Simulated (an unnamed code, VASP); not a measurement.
**One calculation of C3N, two programs**

The input INCAR:

```
SYSTEM = C3N
PREC = Accurate ; ENCUT = 600
EDIFF = 1E-6 ; ISMEAR = 0
SIGMA = 0.1 ; LREAL = .False.
LASPH = .True. ; NELM = 150
ALGO = Normal ; ISIF = 3
LWAVE = .False. ; LCHARG = .False.
ISPIN = 2 ; MAGMOM = 1 1 1 1
LORBIT = 11 ; GGA = PE
IBRION = 2 ; NSW = 90
EDIFFG = -0.04
```

The input KPOINTS:

```
regular mesh
0
Gamma
  4 4 4
  0 0 0
```

File POSCAR:

```
C3N
1.0
    3.8063542300      0.0000000000      0.0000000000
    0.0000000000      3.8063542300      0.0000000000
    0.0000000000      0.0000000000      3.8063542300
C N
3 1
Direct
    0.0000000000      0.5000000000      0.5000000000
    0.5000000000      0.0000000000      0.5000000000
    0.5000000000      0.5000000000      0.0000000000
    0.0000000000      0.0000000000      0.0000000000
```

Input for the unnamed code:

```yaml
crystal:
  lattice:
    - [3.80635423, 0.0, 0.0]
    - [0.0, 3.80635423, 0.0]
    - [0.0, 0.0, 3.80635423]
  atoms:
    - { symbol: C, position: [0.0, 0.5, 0.5], spin: 1.0 }
    - { symbol: C, position: [0.5, 0.0, 0.5], spin: 1.0 }
    - { symbol: C, position: [0.5, 0.5, 0.0], spin: 1.0 }
    - { symbol: "N", position: [0.0, 0.0, 0.0], spin: 1.0 }
basis:
  ecutwfc: 420
kpoints:
  mp_grid: { grid: [4, 4, 4] }
hamiltonian:
  xc: pbe
scf:
  occupations: { method: gaussian, width: 0.1 }
  lower_state_search: "off"
output:
  forces: true
  stress: true
  eigenvalues: true
  populations: true
magnetization:
  spin_polarized: true
relax:
  adjacent_minimum: "off"
  f_tol: 0.04
  max_steps: 70
  cell: { stress_tol: 0.4 }
```

Change from the starting cell: species swapped into the Gd3Al type (Pm-3m, No. 221).

Alike in both runs: task relaxation of cell and atoms; functional PBE; k mesh 4 × 4 × 4; occupations gaussian, width 0.1 eV; collinear spin.

|  | VASP | unnamed code |
| --- | --- | --- |
| version | VASP 6.6.1 | unnamed code |
| potentials or method | VASP PAW PBE potentials, release 64 (C, N), cutoff 600 eV | scalar-relativistic, plane waves, PAW |
| valence electrons in the cell | 17 | 17 |

VASP gave:

- gap on the k mesh at the Fermi level, each at its own relaxed structure (eV): none
- net moment per atom (μB): 0.00
- relaxed volume (Å³/atom): 7.51
- relaxed cell length with the largest relative difference (Å): 3.108

Question: Estimate the unnamed code's values.

Answer: gap on the k mesh at the Fermi level, each at its own relaxed structure (eV): none; net moment per atom (μB): 0.00; relaxed volume (Å³/atom): 7.47; relaxed cell length with the largest relative difference (Å): 3.103.

A gap of «none» marks a metal or a gap that the smearing closes. The unnamed code's warnings: seeded moment not kept.

The k mesh is coarse, so the values compare programs but aren't converged. Noted on VASP's run: the volume moved by over 15 %.

Time and hardware:

- unnamed code: 17 s of wall time on 1 thread of an Arm Neoverse V1, started by `dft run input.yaml --threads 1 --pin off --max-ram 2560MiB --backend cpu --events-out ev --progress --plain --runs-dir out`.

Each run was timed once on a shared host, so it is rough. The unnamed code's time covers its whole relaxation, of 10 steps. The unnamed code was a development build. These times show the scale of the cost.
